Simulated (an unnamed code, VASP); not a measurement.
One calculation of ZrS, two programs

Contents of INCAR:

```
ALGO = Normal
EDIFF = 1E-7
ENCUT = 520
GGA = PS
ISIF = 2
ISMEAR = 0
LASPH = True
LCHARG = False
LREAL = False
LWAVE = False
NBANDS = 16
NELM = 60
PREC = Accurate
SIGMA = 0.15
```

Contents of KPOINTS:

```
k-points
0
Gamma
  16 16 16
```

Contents of POSCAR:

```
ZrS
1.0
   -0.2049811028      2.4850596161      2.4850596161
    2.4850596161     -0.2049811028      2.4850596161
    2.4850596161      2.4850596161     -0.2049811028
Zr S
1 1
Direct
    0.0000000000      0.0000000000      0.0000000000
    0.5000000000      0.5000000000      0.5000000000
```

Input for the unnamed code:

```yaml
crystal:
  lattice:
    - [-0.2049811028, 2.4850596161, 2.4850596161]
    - [2.4850596161, -0.2049811028, 2.4850596161]
    - [2.4850596161, 2.4850596161, -0.2049811028]
  atoms:
    - { symbol: Zr, position: [0.0, 0.0, 0.0] }
    - { symbol: S, position: [0.5, 0.5, 0.5] }
basis:
  ecutwfc: 420
kpoints:
  mp_grid: { grid: [16, 16, 16] }
hamiltonian:
  xc: pbesol
  pseudopotentials: { kind: paw, paw: { folder: soft_1 } }
scf:
  occupations: { method: gaussian, width: 0.15 }
output:
  forces: true
  stress: true
  eigenvalues: true
```

Alike in both runs: task single point; functional PBEsol; k mesh 16 × 16 × 16; occupations gaussian, width 0.15 eV; no spin polarisation.

```csv
,VASP,unnamed code
version,VASP 6.6.1,unnamed code
potentials or method,"VASP PAW PBE potentials, release 64 (Zr_sv, S)","scalar-relativistic, plane waves, PAW"
plane-wave cutoff (eV),520,420
valence electrons in the cell,18,18
```

```csv
,VASP,unnamed code,unnamed code less VASP
gap on the k mesh at the Fermi level (eV),none,none,-
pressure (GPa),0.2,0.0,-0.16
"traceless stress, the component that is largest in VASP (GPa)",2.26,2.29,+0.035
```

VASP's potentials were made for PBE, not for PBEsol, and the unnamed code warns of the same on its side. A gap of «none» marks a metal or a gap that the smearing closes.

Cost of the runs:

- unnamed code: 26 s of wall time on 1 thread of an Arm Neoverse N1, started by `dft run input.yaml --threads 1 --pin off --max-ram 2048MiB --backend cpu --events-out ev --progress --plain --runs-dir out`.

Each time is that of a single run on a host shared with other jobs, which can slow it. A time includes anything else that the run computed. The unnamed code was a development build.
